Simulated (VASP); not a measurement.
# SnSe2 (R-3m) in VASP: notebook

Aim: see how the results for SnSe2 move with the level of theory and the settings. Levels: PBEsol, PBE. Tasks: single point.

All numbers are computed with VASP 6.6.1; they aren't measurements. Logs are shortened: lines on timing, memory, paths and dates and some standing lists are left out, and cuts for length are marked.

**1. The cell of the first run**

Symmetry: R-3m, No. 166, trigonal system. Conventional cell: a = 3.825 Å, b = 3.825 Å, c = 19.005 Å, α = 90.00°, β = 90.00°, γ = 120.00°. Sn (site symmetry -3m) has 6 Se at 2.71 Å within 3.6 Å. Within 3.6 Å of Se (site symmetry 3m) lie 3 Sn at 2.71 Å.

**2. Single point, PBEsol**

Contents of INCAR:

```
ALGO     = Normal         # electronic algorithm
EDIFF    = 1E-6           # SCF threshold, eV
ENCUT    = 500            # plane-wave cutoff, eV
GGA      = PS             # functional
GGA_COMPAT= F            
ISIF     = 2              # what is computed and relaxed
ISMEAR   = 0              # smearing method
LASPH    = T              # aspherical terms in the spheres
LCHARG   = T              # write CHGCAR
LELF     = T              # ELF
LREAL    = F              # projectors in reciprocal space
LVHAR    = T            
LWAVE    = F              # write WAVECAR
NBANDS   = 20             # bands
NELM     = 120            # most SCF steps
PREC     = Accurate       # precision mode
SIGMA    = 0.01           # smearing width, eV
```

Contents of KPOINTS:

```
k-points
0
Gamma
  6 6 6
```

Contents of POSCAR:

```
SnSe2
1.0
    1.9122916130      1.1040620775      6.3350942195
   -1.9122916130      1.1040620775      6.3350942195
    0.0000000000     -2.2081241550      6.3350942195
Sn Se
1 2
Direct
    0.0000000000      0.0000000000      0.0000000000
    0.2505568964      0.2505568964      0.2505568964
    0.7494431036      0.7494431036      0.7494431036
```

Potentials or basis: VASP PAW PBE potentials, release 64 (Sn_d, Se).

The run is started by

```sh
$ cat potpaw_PBE.64/Sn_d/POTCAR potpaw_PBE.64/Se/POTCAR > POTCAR
$ mpirun -np 1 vasp_std > vasp.out
```

OUTCAR:

```text
EDIFF = 1E-6
   ENCUT = 500
   GGA = PS
   ISIF = 2
   ISMEAR = 0
   LASPH = T
   LREAL = F
   NELM = 120
   PREC = Accurate

 ion  position               nearest neighbor table
   1  0.000  0.000  0.000-   3 2.71   2 2.71   3 2.71   3 2.71   2 2.71   2 2.71
   2  0.251  0.251  0.251-   1 2.71   1 2.71   1 2.71
   3  0.749  0.749  0.749-   1 2.71   1 2.71   1 2.71

  LATTYP: Found a trigonal (rhomboedric) cell.
 ALAT       =     6.7088919394
 COS(alpha) =     0.8375062569

  Lattice vectors:

 A1 = (   1.9122916130,   1.1040620775,   6.3350942195)
 A2 = (  -1.9122916130,   1.1040620775,   6.3350942195)
 A3 = (   0.0000000000,  -2.2081241550,   6.3350942195)

Analysis of symmetry for initial positions (statically):
=====================================================================
 Subroutine PRICEL returns:
 Original cell was already a primitive cell.

 Routine SETGRP: Setting up the symmetry group for a
 trigonal (rhombohedral) supercell.

 Subroutine GETGRP returns: Found 12 space group operations
 (whereof 12 operations were pure point group operations)
 out of a pool of 12 trial point group operations.

The static configuration has the point symmetry D_3d.

Analysis of symmetry for dynamics (positions and initial velocities):
=====================================================================
 Subroutine PRICEL returns:
 Original cell was already a primitive cell.

 Routine SETGRP: Setting up the symmetry group for a
 trigonal (rhombohedral) supercell.

 Subroutine GETGRP returns: Found 12 space group operations
 (whereof 12 operations were pure point group operations)
 out of a pool of 12 trial point group operations.

The dynamic configuration has the point symmetry D_3d.

 Subroutine INISYM returns: Found 12 space group operations
 (whereof 12 operations are pure point group operations),
 and found     1 'primitive' translations

----------------------------------------------------------------------------------------

                                     Primitive cell

  volume of cell :      80.2513

  direct lattice vectors                    reciprocal lattice vectors
     1.912291613  1.104062078  6.335094220     0.261466398  0.150957695  0.052616950
    -1.912291613  1.104062078  6.335094220    -0.261466398  0.150957695  0.052616950
     0.000000000 -2.208124155  6.335094220     0.000000000 -0.301915391  0.052616950

  length of vectors
     6.708891939  6.708891939  6.708891939     0.306466061  0.306466061  0.306466061

  position of ions in fractional coordinates (direct lattice)
     0.000000000  0.000000000  0.000000000
     0.250556896  0.250556896  0.250556896
     0.749443104  0.749443104  0.749443104

  ion indices of the primitive-cell ions
   primitive index   ion index
                 1           1
                 2           2
                 3           3

----------------------------------------------------------------------------------------

 KPOINTS: k-points

Automatic generation of k-mesh.
 Grid dimensions read from file:
 generate k-points for:    6    6    6

 Generating k-lattice:

  Cartesian coordinates                     Fractional coordinates (reciprocal lattice)
     0.043577733  0.025159616  0.008769492     0.166666667  0.000000000  0.000000000
    -0.043577733  0.025159616  0.008769492     0.000000000  0.166666667  0.000000000
     0.000000000 -0.050319232  0.008769492     0.000000000  0.000000000  0.166666667

  Length of vectors
     0.051077677  0.051077677  0.051077677

  Shift w.r.t. Gamma in fractional coordinates (k-lattice)
     0.000000000  0.000000000  0.000000000

 Subroutine IBZKPT returns following result:
 ===========================================

 Found     32 irreducible k-points:

 Following reciprocal coordinates:
            Coordinates               Weight
  0.000000  0.000000  0.000000      1.000000
  0.166667 -0.000000  0.000000      6.000000
  0.333333  0.000000  0.000000      6.000000
  0.500000 -0.000000  0.000000      3.000000
  0.166667  0.166667  0.000000      6.000000
  0.333333  0.166667  0.000000     12.000000
[... 16 lines left out ...]
  0.500000  0.500000  0.166667      6.000000
 -0.333333  0.500000  0.166667     12.000000
 [... further k-points ...]
   k-points           NKPTS =     32   k-points in BZ     NKDIM =     32   number of bands    NBANDS=     20
   number of dos      NEDOS =    301   number of ions     NIONS =      3
   total plane-waves  NPLWV = 125000
   dimension x,y,z NGX =    50 NGY =   50 NGZ =   50
   dimension x,y,z NGXF=   100 NGYF=  100 NGZF=  100
   ions per type =               1   2
   NGX,Y,Z   is equivalent  to a cutoff of  12.39, 12.39, 12.39 a.u.
   NGXF,Y,Z  is equivalent  to a cutoff of  24.78, 24.78, 24.78 a.u.
 SYSTEM =  unknown system
   PREC   = accura    normal or accurate (medium, high low for compatibility)
   ISTART =      0    job   : 0-new  1-cont  2-samecut
   ICHARG =      2    charge: 1-file 2-atom 10-const
   ISPIN  =      1    spin polarized calculation?
   LNONCOLLINEAR =      F non collinear calculations
   LSORBIT =      F    spin-orbit coupling
   LASPH  =      T    aspherical Exc in radial PAW
   ENCUT  =  500.0 eV  36.75 Ry    6.06 a.u.  12.23 12.23 12.23*2*pi/ulx,y,z
   NELM   =    120;   NELMIN=  2; NELMDL= -5     # of ELM steps
   EDIFF  = 0.1E-05   stopping-criterion for ELM
   LREAL  =      F    real-space projection
   EDIFFG = 0.1E-04   stopping-criterion for IOM
   NSW    =      0    number of steps for IOM
   IBRION =     -1    ionic relax: 0-MD 1-quasi-New 2-CG
   NFREE  =      0    steps in history (QN), initial steepest desc. (CG)
   ISIF   =      2    stress and relaxation
   ISYM   =      2    0-nonsym 1-usesym 2-fastsym
   POTIM  = 0.5000    time-step for ionic-motion
   TEBEG  =    0.0;   TEEND  =   0.0 temperature during run
   PSTRESS=    0.0 pullay stress
   NELECT =      26.0000    total number of electrons
   NUPDOWN=      -1.0000    fix difference up-down
   EMIN   =  10.00;   EMAX   =-10.00  energy-range for DOS
   EFERMI =   0.00;   METHOD = LEGACY
   ISMEAR =     0;   SIGMA  =   0.01  broadening in eV -4-tet -1-fermi 0-gaus
   EFERMI_NEDOS =   21; number of points for ismear=-14 and -15
   IALGO  =     38    algorithm
   IMIX   =      4    mixing-type and parameters
     AMIX     =   0.40;   BMIX     =  1.00
     AMIX_MAG =   1.60;   BMIX_MAG =  1.00
  volume/ion in A,a.u.               =      26.75       180.52
  Fermi-wavevector in a.u.,A,eV,Ry     =   1.124386  2.124781 17.201072  1.264243
  Thomas-Fermi vector in A             =   2.261057
   LORBIT       =      0    0 simple, 1 ext, 2 COOP (PROOUT), +10 PAW based schemes
   GGA     = PS    functional components
   LHFCALC =     F    Hartree Fock is set to
   AEXX    =    0.0000 exact exchange contribution
   IVDW    =     0    specifies the selected vdW correction
   LEPSILON=     F    determine dielectric tensor
   LRPA    =     F    only Hartree local field effects (RPA)
 non-spin polarized calculation
 Gauss-broadening in eV      SIGMA  =   0.01
  energy-cutoff  :      500.00
  volume of cell :       80.25
 maximum number of plane-waves:      2053
 NGX is ok and might be reduce to    50

 number of electron      26.0000004 magnetization

 Free energy of the ion-electron system (eV)
  ---------------------------------------------------
  ext. energy  EPLUGINS =         0.00000000
  ---------------------------------------------------
  free energy    TOTEN  =       -12.94454572 eV

  energy without entropy =      -12.94454572  energy(sigma->0) =      -12.94454572

 E-fermi :   3.7449     XC(G=0):  -9.4482

 val. band max:        3.6822306150   @ k =  -0.1667   0.1667   0.0000
 cond. band min:       3.9047177538   @ k =   0.5000   0.5000   0.0000
 fundamental gap:      0.2224871388
 Fermi energy:         3.7448599501

 k-point     1 :       0.0000    0.0000    0.0000
  band No.  band energies     occupation
      1     -17.4747      2.00000
      2     -17.4747      2.00000
      3     -17.4395      2.00000
      4     -17.4264      2.00000
      5     -17.4264      2.00000
      6     -10.1205      2.00000
[... 12 lines left out ...]
     19      12.1334      0.00000
     20      12.1334      0.00000

 k-point     2 :       0.1667   -0.0000    0.0000
  band No.  band energies     occupation
      1     -17.4866      2.00000
      2     -17.4659      2.00000
      3     -17.4348      2.00000
      4     -17.4295      2.00000
      5     -17.4246      2.00000
      6      -9.8491      2.00000
[... 12 lines left out ...]
     19      12.3768      0.00000
     20      12.6919      0.00000

 k-point     3 :       0.3333    0.0000    0.0000
  band No.  band energies     occupation
      1     -17.5140      2.00000
      2     -17.4558      2.00000
      3     -17.4445      2.00000
      4     -17.4132      2.00000
      5     -17.4132      2.00000
      6      -9.1231      2.00000
[... 12 lines left out ...]
     19      12.1309      0.00000
     20      13.2209      0.00000

 k-point     4 :       0.5000   -0.0000    0.0000
  band No.  band energies     occupation
      1     -17.5285      2.00000
      2     -17.4544      2.00000
      3     -17.4493      2.00000
      4     -17.4043      2.00000
      5     -17.4038      2.00000
      6      -8.4562      2.00000
[... 12 lines left out ...]
     19      12.4884      0.00000
     20      13.4822      0.00000

 k-point     5 :       0.1667    0.1667    0.0000
  band No.  band energies     occupation
      1     -17.4866      2.00000
      2     -17.4659      2.00000
      3     -17.4348      2.00000
      4     -17.4295      2.00000
      5     -17.4246      2.00000
      6      -9.8392      2.00000
[... 12 lines left out ...]
     19      12.2906      0.00000
     20      12.5756      0.00000

 k-point     6 :       0.3333    0.1667    0.0000
  band No.  band energies     occupation
      1     -17.5006      2.00000
      2     -17.4635      2.00000
      3     -17.4370      2.00000
      4     -17.4276      2.00000
      5     -17.4124      2.00000
      6      -9.3292      2.00000
[... 12 lines left out ...]
     19      11.4400      0.00000
     20      12.4806      0.00000

 k-point     7 :       0.5000    0.1667    0.0000
  band No.  band energies     occupation
      1     -17.5142      2.00000
      2     -17.4660      2.00000
      3     -17.4408      2.00000
      4     -17.4156      2.00000
      5     -17.4042      2.00000
      6      -8.5505      2.00000
[... 12 lines left out ...]
     19      12.3342      0.00000
     20      12.8974      0.00000
[... 277 lines left out ...]
 k-point    20 :       0.5000    0.3333    0.1667
  band No.  band energies     occupation
      1     -17.5006      2.00000
      2     -17.4635      2.00000
      3     -17.4370      2.00000
      4     -17.4276      2.00000
      5     -17.4123      2.00000
      6      -9.2627      2.00000
[... 12 lines left out ...]
     19      10.9085      0.00000
     20      12.8868      0.00000

 k-point    21 :      -0.3333    0.3333    0.1667
  band No.  band energies     occupation
      1     -17.5143      2.00000
      2     -17.4660      2.00000
      3     -17.4408      2.00000
      4     -17.4156      2.00000
      5     -17.4042      2.00000
      6      -8.5155      2.00000
[... 12 lines left out ...]
     19      12.3232      0.00000
     20      13.5890      0.00000

 k-point    22 :      -0.1667    0.3333    0.1667
  band No.  band energies     occupation
      1     -17.5142      2.00000
      2     -17.4660      2.00000
      3     -17.4408      2.00000
      4     -17.4156      2.00000
      5     -17.4042      2.00000
      6      -8.6024      2.00000
[... 12 lines left out ...]
     19      12.5387      0.00000
     20      12.7821      0.00000

 k-point    23 :       0.5000    0.5000    0.1667
  band No.  band energies     occupation
      1     -17.5141      2.00000
      2     -17.4558      2.00000
      3     -17.4445      2.00000
      4     -17.4132      2.00000
      5     -17.4131      2.00000
      6      -9.0440      2.00000
[... 12 lines left out ...]
     19      12.5810      0.00000
     20      13.5740      0.00000

 k-point    24 :      -0.3333    0.5000    0.1667
  band No.  band energies     occupation
      1     -17.5143      2.00000
      2     -17.4660      2.00000
      3     -17.4408      2.00000
      4     -17.4156      2.00000
      5     -17.4042      2.00000
      6      -8.5303      2.00000
[... 12 lines left out ...]
     19      12.5805      0.00000
     20      14.1217      0.00000

 [... further k-points ...]

------------------------ aborting loop because EDIFF is reached ----------------------------------------

  FORCE on cell =-STRESS in cart. coord.  units (eV):
  Direction    XX          YY          ZZ          XY          YZ          ZX
  --------------------------------------------------------------------------------------
  -------------------------------------------------------------------------------------
  Total        0.0283554      0.0283554      0.2478494      0.0000000     -0.0000000      0.0000000
  in kB        0.5661018      0.5661018      4.9481914      0.0000000     -0.0000000      0.0000000
  external PRESSURE =       2.0267983 kB  Pullay stress =       0.0000000 kB

 VOLUME and BASIS-vectors are now :
 -----------------------------------------------------------------------------
  energy-cutoff  :      500.00
  volume of cell :       80.25
      direct lattice vectors                 reciprocal lattice vectors
     1.912291613  1.104062078  6.335094220     0.261466398  0.150957695  0.052616950
    -1.912291613  1.104062078  6.335094220    -0.261466398  0.150957695  0.052616950
     0.000000000 -2.208124155  6.335094220     0.000000000 -0.301915391  0.052616950

 POSITION                                       TOTAL-FORCE (eV/Angst)
 -----------------------------------------------------------------------------------
      0.00000      0.00000      0.00000        -0.000000      0.000000      0.000000
      0.00000      0.00000      4.76190         0.000000      0.000000     -0.064520
      0.00000      0.00000     14.24338         0.000000     -0.000000      0.064520
 -----------------------------------------------------------------------------------
    total drift:                               -0.000000      0.000000     -0.000000

  FREE ENERGIE OF THE ION-ELECTRON SYSTEM (eV)
  ---------------------------------------------------
  free  energy   TOTEN  =       -12.9445457196 eV

  energy  without entropy=      -12.9445457196  energy(sigma->0) =      -12.94454572
```

Run time: 1.8 min. Hardware: 1 thread of Intel Xeon (Emerald Rapids), shared host; peak memory 0.35 GiB.

What came out:

```yaml
Free_energy: -12.9445 eV
Pressure: 0.2 GPa
Largest_force: 0.065 eV/Å
Band_gap_on_the_k_mesh: 0.22 eV (least direct gap 0.46 eV)
```

Forces on the atoms (eV/Å):
```
Sn   0.000  0.000  0.000
Se   0.000  0.000 -0.065
Se   0.000  0.000  0.065
```

Stress tensor (GPa, compression positive):
```
0.06 0.00 0.00
0.00 0.06 0.00
0.00 0.00 0.49
```

Levels at points of the mesh, in eV from the valence-band top:
| k point | band 9 | band 10 | band 11 | band 12 | band 13 | band 14 | band 15 | band 16 | band 17 | band 18 |
| --- | --- | --- | --- | --- | --- | --- | --- | --- | --- | --- |
| (0.00, 0.00, 0.00) | -0.57 | -0.57 | -0.29 | -0.29 | -0.24 | 0.90 | 2.89 | 4.41 | 4.41 | 7.89 |
| (0.50, 0.00, 0.00) | -4.49 | -2.66 | -2.35 | -1.46 | -0.64 | 1.05 | 3.82 | 6.03 | 6.13 | 6.30 |
| (0.50, 0.50, 0.00) | -4.77 | -2.50 | -2.24 | -0.31 | -0.24 | 0.22 | 3.59 | 4.92 | 5.32 | 5.50 |
| (0.50, 0.50, 0.50) | -2.05 | -0.70 | -0.70 | -0.16 | -0.16 | 2.34 | 2.89 | 4.48 | 4.48 | 7.85 |

Caveat: semilocal functionals underestimate gaps, and a narrow one can read as zero; the PAW data sets were made with another functional, which shifts forces and pressure a little; spin-orbit coupling is left out, which moves the levels of the heavy elements. A k mesh can miss the band edges.

**3. Single point, PBE**

Contents of INCAR:

```
ALGO = Normal ; EDIFF = 1E-6
ENCUT = 500 ; GGA = PE
GGA_COMPAT = F ; ISIF = 2
ISMEAR = 0 ; LASPH = T
LCHARG = T ; LELF = T
LREAL = F ; LVHAR = T
LWAVE = F ; NBANDS = 20
NELM = 120 ; PREC = Accurate
SIGMA = 0.01
```

KPOINTS is that of step 2.

POSCAR is that of step 2.

Potentials or basis: VASP PAW PBE potentials, release 64 (Sn_d, Se).

The run is started by

```sh
$ cat potpaw_PBE.64/Sn_d/POTCAR potpaw_PBE.64/Se/POTCAR > POTCAR
$ mpirun -np 1 vasp_std > vasp.out
```

Wall time 96 s (1 thread of Intel Xeon 8481C, shared host); peak memory 0.36 GiB.

The run converged. Its results:

* Free energy: -11.7997 eV
* Pressure: 3.0 GPa
* Largest force: 0.251 eV/Å
* Band gap on the k mesh: 0.30 eV (least direct gap 0.54 eV)

Forces on the atoms (eV/Å):
```
Sn   0.000  0.000  0.000
Se   0.000  0.000 -0.251
Se   0.000  0.000  0.251
```

Stress tensor (GPa, compression positive):
```
2.94 0.00 0.00
0.00 2.94 0.00
0.00 0.00 3.06
```

Levels at points of the mesh, in eV from the valence-band top:
```
           k point  band 11  band 12  band 13  band 14  band 15  band 16
(0.00, 0.00, 0.00)    -0.29    -0.29    -0.24     1.00     3.01     4.47
(0.50, 0.00, 0.00)    -2.33    -1.43    -0.63     1.11     3.93     6.08
(0.50, 0.50, 0.00)    -2.22    -0.31    -0.24     0.30     3.70     5.04
(0.50, 0.50, 0.50)    -0.69    -0.16    -0.16     2.39     3.01     4.55
```

Caveat: semilocal functionals underestimate gaps, and a narrow one can read as zero; spin-orbit coupling is left out, which moves the levels of the heavy elements. A k mesh can miss the band edges.
